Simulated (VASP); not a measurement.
# CuC15 (F-43m) in VASP: single point with PBEsol+U

Aim: the single point of CuC15 with PBEsol+U.

Everything below comes from runs of VASP 6.6.1. Logs are shortened: lines on timing, memory, paths and dates and some standing lists are left out, and cuts for length are marked.

**1. The cell of the first run**

Symmetry: F-43m, No. 216, cubic system. The conventional cell has a = 7.134 Å, b = 7.134 Å, c = 7.134 Å, α = 90.00°, β = 90.00°, γ = 90.00°. Cu (site symmetry -43m) has 4 C at 1.73 Å within 2.3 Å. C (site symmetry 2mm) has 4 C at 1.49 to 1.55 Å within 2.0 Å. Within 2.0 Å of C (site symmetry -43m) lie 4 C at 1.54 Å. Within 2.0 Å of C (site symmetry 3m) lie 3 C at 1.49 Å and 1 Cu at 1.73 Å. Within 2.0 Å of C (site symmetry 3m) lie 4 C at 1.54 to 1.55 Å.

**2. Single point, PBEsol+U, collinear spin**

The input, INCAR:

```
SYSTEM = CuC15
PREC = Accurate
ENCUT = 600
EDIFF = 1E-6
ISMEAR = 0
SIGMA = 0.05
LREAL = .FALSE.
LASPH = .TRUE.
NELM = 200
ALGO = Normal
ISIF = 2
LWAVE = .FALSE.
LCHARG = .FALSE.
ISPIN = 2
MAGMOM = 3 0 0 0 0 0 0 0 0 0 0 0 0 0 0 0
LORBIT = 11
LMAXMIX = 4
LDAU = .TRUE.
LDAUTYPE = 2
LDAUL = 2 -1
LDAUU = 5 0
LDAUJ = 0 0
LDAUPRINT = 1
GGA = PS
NBANDS = 54
GGA_COMPAT = .FALSE.
```

The input, KPOINTS:

```
regular mesh
0
G
  4 4 4
  0 0 0
```

The input, POSCAR:

```
CuC15
1.0
    0.0000000000      3.5668800000      3.5668800000
    3.5668800000      0.0000000000      3.5668800000
    3.5668800000      3.5668800000      0.0000000000
Cu C
1 15
Direct
    0.0000000000      0.0000000000      0.0000000000
    0.0009539527      0.0009539527      0.4990460473
    0.0009539527      0.4990460473      0.0009539527
    0.0009539527      0.4990460473      0.4990460473
    0.4990460473      0.0009539527      0.0009539527
    0.4990460473      0.0009539527      0.4990460473
    0.4990460473      0.4990460473      0.0009539527
    0.5000000000      0.5000000000      0.5000000000
    0.1399564195      0.1399564195      0.1399564195
    0.1399564195      0.1399564195      0.5801307414
    0.1399564195      0.5801307414      0.1399564195
    0.1265828206      0.6244723931      0.6244723931
    0.5801307414      0.1399564195      0.1399564195
    0.6244723931      0.1265828206      0.6244723931
    0.6244723931      0.6244723931      0.1265828206
    0.6244723931      0.6244723931      0.6244723931
```

Potentials or basis: VASP PAW PBE potentials, release 64 (Cu, C).

Run with:

```console
$ cat potpaw_PBE.64/Cu/POTCAR potpaw_PBE.64/C/POTCAR > POTCAR
$ mpirun -np 1 vasp_std > vasp.out
```

OUTCAR:

```text
SYSTEM = CuC15
   PREC = Accurate
   ENCUT = 600
   EDIFF = 1E-6
   ISMEAR = 0
   LREAL = .FALSE.
   LASPH = .TRUE.
   NELM = 200
   ISIF = 2
   ISPIN = 2
   LORBIT = 11
   GGA = PS

 ion  position               nearest neighbor table
   1  0.000  0.000  0.000-   9 1.73  10 1.73  11 1.73  13 1.73
   2  0.001  0.001  0.499-  10 1.49   9 1.49  12 1.55  14 1.55
   3  0.001  0.499  0.001-  11 1.49   9 1.49  15 1.55  12 1.55
   4  0.001  0.499  0.499-  10 1.49  11 1.49  12 1.55  16 1.55
   5  0.499  0.001  0.001-  13 1.49   9 1.49  15 1.55  14 1.55
   6  0.499  0.001  0.499-  10 1.49  13 1.49  14 1.55  16 1.55
[... 8 lines left out ...]
  15  0.624  0.624  0.127-   8 1.54   7 1.55   3 1.55   5 1.55
  16  0.624  0.624  0.624-   8 1.54   6 1.55   7 1.55   4 1.55

  LATTYP: Found a face centered cubic cell.
 ALAT       =     7.1337600000

  Lattice vectors:

 A1 = (   0.0000000000,   3.5668800000,   3.5668800000)
 A2 = (   3.5668800000,   0.0000000000,   3.5668800000)
 A3 = (   3.5668800000,   3.5668800000,   0.0000000000)

Analysis of symmetry for initial positions (statically):
=====================================================================
 Subroutine PRICEL returns:
 Original cell was already a primitive cell.

 Routine SETGRP: Setting up the symmetry group for a
 face centered cubic supercell.

 Subroutine GETGRP returns: Found 24 space group operations
 (whereof 24 operations were pure point group operations)
 out of a pool of 48 trial point group operations.

The static configuration has the point symmetry T_d .

Analysis of symmetry for dynamics (positions and initial velocities):
=====================================================================
 Subroutine PRICEL returns:
 Original cell was already a primitive cell.

 Routine SETGRP: Setting up the symmetry group for a
 face centered cubic supercell.

 Subroutine GETGRP returns: Found 24 space group operations
 (whereof 24 operations were pure point group operations)
 out of a pool of 48 trial point group operations.

The dynamic configuration has the point symmetry T_d .

Analysis of structural, dynamic, and magnetic symmetry:
=====================================================================
 Subroutine PRICEL returns:
 Original cell was already a primitive cell.

 Routine SETGRP: Setting up the symmetry group for a
 face centered cubic supercell.

 Subroutine GETGRP returns: Found 24 space group operations
 (whereof 24 operations were pure point group operations)
 out of a pool of 48 trial point group operations.

The overall configuration has the point symmetry T_d .

 Subroutine INISYM returns: Found 24 space group operations
 (whereof 24 operations are pure point group operations),
 and found     1 'primitive' translations

----------------------------------------------------------------------------------------

                                     Primitive cell

  volume of cell :      90.7602

  direct lattice vectors                    reciprocal lattice vectors
     0.000000000  3.566880000  3.566880000    -0.140178531  0.140178531  0.140178531
     3.566880000  0.000000000  3.566880000     0.140178531 -0.140178531  0.140178531
     3.566880000  3.566880000  0.000000000     0.140178531  0.140178531 -0.140178531

  length of vectors
     5.044330071  5.044330071  5.044330071     0.242796338  0.242796338  0.242796338

  position of ions in fractional coordinates (direct lattice)
     0.000000000  0.000000000  0.000000000
     0.000953953  0.000953953  0.499046047
     0.000953953  0.499046047  0.000953953
     0.000953953  0.499046047  0.499046047
     0.499046047  0.000953953  0.000953953
     0.499046047  0.000953953  0.499046047
[... 8 lines left out ...]
     0.624472393  0.624472393  0.126582821
     0.624472393  0.624472393  0.624472393

  ion indices of the primitive-cell ions
   primitive index   ion index
                 1           1
                 2           2
                 3           3
                 4           4
                 5           5
                 6           6
[... 8 lines left out ...]
                15          15
                16          16

----------------------------------------------------------------------------------------

 KPOINTS: regular mesh

Automatic generation of k-mesh.
 Grid dimensions read from file:
 generate k-points for:    4    4    4

 Generating k-lattice:

  Cartesian coordinates                     Fractional coordinates (reciprocal lattice)
[... 56 lines left out ...]
   EMIN   =  10.00;   EMAX   =-10.00  energy-range for DOS
   EFERMI =   0.00;   METHOD = LEGACY
   ISMEAR =     0;   SIGMA  =   0.05  broadening in eV -4-tet -1-fermi 0-gaus
   EFERMI_NEDOS =   21; number of points for ismear=-14 and -15
   IALGO  =     38    algorithm
   IMIX   =      4    mixing-type and parameters
     AMIX     =   0.40;   BMIX     =  1.00
     AMIX_MAG =   1.60;   BMIX_MAG =  1.00
  volume/ion in A,a.u.               =       5.67        38.28
  Fermi-wavevector in a.u.,A,eV,Ry     =   1.508444  2.850545 30.958731  2.275403
  Thomas-Fermi vector in A             =   2.618897
   LORBIT       =     11    0 simple, 1 ext, 2 COOP (PROOUT), +10 PAW based schemes
 LDA+U is selected, type is set to LDAUTYPE =  2
   angular momentum for each species LDAUL =     2   -1
   U (eV)           for each species LDAUU =   5.0  0.0
   J (eV)           for each species LDAUJ =   0.0  0.0
   GGA     = PS    functional components
   LHFCALC =     F    Hartree Fock is set to
   AEXX    =    0.0000 exact exchange contribution
   IVDW    =     0    specifies the selected vdW correction
   LEPSILON=     F    determine dielectric tensor
   LRPA    =     F    only Hartree local field effects (RPA)
 spin polarized calculation
 Gauss-broadening in eV      SIGMA  =   0.05
  energy-cutoff  :      600.00
  volume of cell :       90.76
 maximum number of plane-waves:      3071
   NGX = 21   NGY = 21   NGZ = 21

 number of electron      71.0000009 magnetization       0.0888083

atom =   1  type =  1  l = 2

 onsite density matrix

spin component  1

  0.9325  0.0000  0.0000  0.0000  0.0000
  0.0000  0.9325 -0.0000 -0.0000 -0.0000
  0.0000 -0.0000  0.9671 -0.0000 -0.0000
  0.0000 -0.0000 -0.0000  0.9325  0.0000
  0.0000 -0.0000 -0.0000  0.0000  0.9671

spin component  2

  0.9509 -0.0000 -0.0000  0.0000 -0.0000
 -0.0000  0.9509  0.0000 -0.0000  0.0000
 -0.0000  0.0000  0.9692 -0.0000  0.0000
  0.0000 -0.0000 -0.0000  0.9509 -0.0000
 -0.0000  0.0000  0.0000 -0.0000  0.9692

 occupancies and eigenvectors

  o =  0.9325  v =  0.0000 -0.4388  0.0000  0.8986 -0.0000  0.0000  0.0000  0.0000  0.0000  0.0000      0.0000  0.0000  0.0000  0.0000  0.0000  0.0000  0.0000  0.0000  0.0000  0.0000
  o =  0.9325  v =  1.0000  0.0000  0.0000  0.0000  0.0000  0.0000  0.0000  0.0000  0.0000  0.0000      0.0000  0.0000  0.0000  0.0000  0.0000  0.0000  0.0000  0.0000  0.0000  0.0000
  o =  0.9325  v =  0.0000 -0.8986  0.0000 -0.4388  0.0000  0.0000  0.0000  0.0000  0.0000  0.0000      0.0000  0.0000  0.0000  0.0000  0.0000  0.0000  0.0000  0.0000  0.0000  0.0000
  o =  0.9509  v =  0.0000  0.0000  0.0000  0.0000  0.0000  0.0000 -0.9842 -0.0000  0.1769 -0.0000      0.0000  0.0000  0.0000  0.0000  0.0000  0.0000  0.0000  0.0000  0.0000  0.0000
  o =  0.9509  v =  0.0000  0.0000  0.0000  0.0000  0.0000  1.0000  0.0000  0.0000  0.0000  0.0000      0.0000  0.0000  0.0000  0.0000  0.0000  0.0000  0.0000  0.0000  0.0000  0.0000
  o =  0.9509  v =  0.0000  0.0000  0.0000  0.0000  0.0000  0.0000 -0.1769 -0.0000 -0.9842  0.0000      0.0000  0.0000  0.0000  0.0000  0.0000  0.0000  0.0000  0.0000  0.0000  0.0000
  o =  0.9671  v =  0.0000  0.0000  0.8889 -0.0000  0.4581  0.0000  0.0000  0.0000  0.0000  0.0000      0.0000  0.0000  0.0000  0.0000  0.0000  0.0000  0.0000  0.0000  0.0000  0.0000
  o =  0.9671  v =  0.0000  0.0000 -0.4581  0.0000  0.8889  0.0000  0.0000  0.0000  0.0000  0.0000      0.0000  0.0000  0.0000  0.0000  0.0000  0.0000  0.0000  0.0000  0.0000  0.0000
  o =  0.9692  v =  0.0000  0.0000  0.0000  0.0000  0.0000  0.0000  0.0000 -0.9933  0.0000 -0.1159      0.0000  0.0000  0.0000  0.0000  0.0000  0.0000  0.0000  0.0000  0.0000  0.0000
  o =  0.9692  v =  0.0000  0.0000  0.0000  0.0000  0.0000  0.0000 -0.0000 -0.1159  0.0000  0.9933      0.0000  0.0000  0.0000  0.0000  0.0000  0.0000  0.0000  0.0000  0.0000  0.0000

 number of electron      71.0000010 magnetization      -0.4683172

 Free energy of the ion-electron system (eV)
  ---------------------------------------------------
  ext. energy  EPLUGINS =         0.00000000
  ---------------------------------------------------
  free energy    TOTEN  =      -137.99504953 eV

  energy without entropy =     -137.98904625  energy(sigma->0) =     -137.99204789

 E-fermi :  12.0332     XC(G=0): -13.7161

 val. band max:       11.9046653751   @ k =   0.5000   0.5000   0.0000
 cond. band min:      12.0562584236   @ k =   0.2500   0.0000   0.0000
 fundamental gap:      0.1515930486
 Fermi energy:        12.0331756095

 spin component 1

 k-point     1 :       0.0000    0.0000    0.0000
  band No.  band energies     occupation
      1     -11.4211      1.00000
      2      -5.9766      1.00000
      3      -5.9766      1.00000
      4      -5.9766      1.00000
      5      -5.5993      1.00000
      6      -3.4598      1.00000
[... 389 lines left out ...]
     46      19.9522      0.00000
     47      20.3433      0.00000
 Fermi energy:        12.0331756095

 spin component 2

 k-point     1 :       0.0000    0.0000    0.0000
  band No.  band energies     occupation
      1     -11.4591      1.00000
      2      -6.0194      1.00000
      3      -6.0194      1.00000
      4      -6.0194      1.00000
      5      -5.6519      1.00000
      6      -3.4764      1.00000
[... 389 lines left out ...]
     46      19.9163      0.00000
     47      20.3246      0.00000
 [bands above 47 left out]

------------------------ aborting loop because EDIFF is reached ----------------------------------------

  FORCE on cell =-STRESS in cart. coord.  units (eV):
  Direction    XX          YY          ZZ          XY          YZ          ZX
  --------------------------------------------------------------------------------------
  -------------------------------------------------------------------------------------
  Total       20.3220830     20.3220830     20.3220830      0.0000000      0.0000000      0.0000000
  in kB      358.7428968    358.7428968    358.7428968      0.0000000      0.0000000      0.0000000
  external PRESSURE =     358.7428968 kB  Pullay stress =       0.0000000 kB

 VOLUME and BASIS-vectors are now :
 -----------------------------------------------------------------------------
  energy-cutoff  :      600.00
  volume of cell :       90.76
      direct lattice vectors                 reciprocal lattice vectors
     0.000000000  3.566880000  3.566880000    -0.140178531  0.140178531  0.140178531
     3.566880000  0.000000000  3.566880000     0.140178531 -0.140178531  0.140178531
     3.566880000  3.566880000  0.000000000     0.140178531  0.140178531 -0.140178531

 POSITION                                       TOTAL-FORCE (eV/Angst)
 -----------------------------------------------------------------------------------
      0.00000      0.00000      0.00000         0.000000      0.000000      0.000000
      1.78344      1.78344      0.00681         0.000000      0.000000     -0.077273
      1.78344      0.00681      1.78344         0.000000     -0.077273      0.000000
      3.56007      1.78344      1.78344         0.077273      0.000000      0.000000
      0.00681      1.78344      1.78344        -0.077273      0.000000      0.000000
      1.78344      3.56007      1.78344         0.000000      0.077273      0.000000
[... 8 lines left out ...]
      2.67892      2.67892      4.45484        -0.009188     -0.009188      0.009188
      4.45484      4.45484      4.45484         0.009188      0.009188      0.009188
 -----------------------------------------------------------------------------------
    total drift:                                0.000006      0.000006      0.000006

  FREE ENERGIE OF THE ION-ELECTRON SYSTEM (eV)
  ---------------------------------------------------
  free  energy   TOTEN  =      -137.9950495270 eV

  energy  without entropy=     -137.9890462510  energy(sigma->0) =     -137.99204789

 total charge

# of ion       s       p       d       tot
------------------------------------------
    1        0.782   0.975   9.487  11.244
    2        0.828   1.770   0.000   2.598
    3        0.828   1.770   0.000   2.598
    4        0.828   1.770   0.000   2.598
    5        0.828   1.770   0.000   2.598
    6        0.828   1.770   0.000   2.598
[... 8 lines left out ...]
   15        0.824   1.729   0.000   2.554
   16        0.824   1.729   0.000   2.554
--------------------------------------------------
tot         13.310  27.461   9.487  50.259

 magnetization (x)

# of ion       s       p       d       tot
------------------------------------------
    1       -0.005  -0.075  -0.059  -0.139
    2        0.000  -0.001   0.000  -0.000
    3        0.000  -0.001   0.000  -0.000
    4        0.000  -0.001   0.000  -0.000
    5        0.000  -0.001   0.000  -0.000
    6        0.000  -0.001   0.000  -0.000
[... 8 lines left out ...]
   15       -0.001  -0.004   0.000  -0.005
   16       -0.001  -0.004   0.000  -0.005
--------------------------------------------------
tot         -0.021  -0.297  -0.059  -0.377
```

Run time: 3 min. Hardware: 1 thread of Intel Xeon (Emerald Rapids), shared host; peak memory 0.31 GiB.

Results:

| Item | Value |
| --- | --- |
| Free energy | -137.9950 eV |
| Pressure | 35.9 GPa |
| Largest force | 0.671 eV/Å |
| Net moment | -0.47 μB per cell |
| Site moments | Cu -0.14; C -0.00, +0.00, -0.05, -0.01 (each value once) μB |
| Valence electrons inside the program's atomic spheres | Cu 11.24; C 2.60, 2.58, 2.66, 2.55 (each value once) |

Forces in eV/Å, atoms in the order of the input:
```
Cu   0.000  0.000  0.000
C    0.000  0.000 -0.077
C    0.000 -0.077  0.000
C    0.077  0.000  0.000
C   -0.077  0.000  0.000
C    0.000  0.077  0.000
C    0.000  0.000  0.077
C    0.000  0.000  0.000
C   -0.387 -0.387 -0.387
C    0.387  0.387 -0.387
C    0.387 -0.387  0.387
C    0.009 -0.009 -0.009
C   -0.387  0.387  0.387
C   -0.009  0.009 -0.009
C   -0.009 -0.009  0.009
C    0.009  0.009  0.009
```

Eigenvalues of the final occupation matrices:
```csv
site,spin,trace,eigenvalues
site 1 d,1,4.73,0.93 0.93 0.93 0.97 0.97
site 1 d,2,4.79,0.95 0.95 0.95 0.97 0.97
```

Caveat: the k points lie up to 0.38 Å⁻¹ apart; the PAW data sets were made with another functional, which shifts forces and pressure a little; the U is typed as a test and isn't derived for this compound.
